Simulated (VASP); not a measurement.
A run of VASP 6.6.1 is set up as follows.

File INCAR:

```
SYSTEM = MoSeS
ALGO = Normal ; DIPOL = 0.5 0.5 0.284
EDIFF = 1E-6 ; ENCUT = 400
GGA_COMPAT = .False. ; IDIPOL = 3
ISIF = 2 ; ISMEAR = 0
LASPH = .True. ; LCHARG = .False.
LDIPOL = .True. ; LREAL = .False.
LWAVE = .False. ; NBANDS = 20
NELM = 120 ; NELMDL = -8
PREC = Accurate ; SIGMA = 0.03
```

KPOINTS

```
k-points
0
Gamma
  12 12 1
  0 0 0
```

File POSCAR:

```
MoSeS
1.0
    3.1813235879      0.0000000000      0.0000000000
   -1.5906617940      2.7551070448      0.0000000000
    0.0000000000      0.0000000000     30.1999999990
S Mo Se
1 1 1
Direct
    0.6666666667      0.3333333333      0.2318149852
    0.3333333333      0.6666666667      0.2821044642
    0.6666666667      0.3333333333      0.3380673056
```

Potentials or basis: VASP PAW LDA potentials, release 64 (S, Mo_sv, Se).

The run is started by

```console
$ cat potpaw_LDA.64/S/POTCAR potpaw_LDA.64/Mo_sv/POTCAR potpaw_LDA.64/Se/POTCAR > POTCAR
$ mpirun -np 1 vasp_std > vasp.out
```

Q: What does it give for the band gap on the k mesh?

A: 1.76 eV.

Q: What does it give for the largest force?

A: 0.081 eV/Å.

Forces on the atoms (eV/Å):
```
S    0.000  0.000 -0.021
Mo   0.000  0.000 -0.060
Se   0.000  0.000  0.081
```

Cost: the LDA single point behind this (3 atoms in its input) took 1.9 min of wall time on one MPI rank of Intel Xeon (Emerald Rapids). The host was shared, so the time is rough.
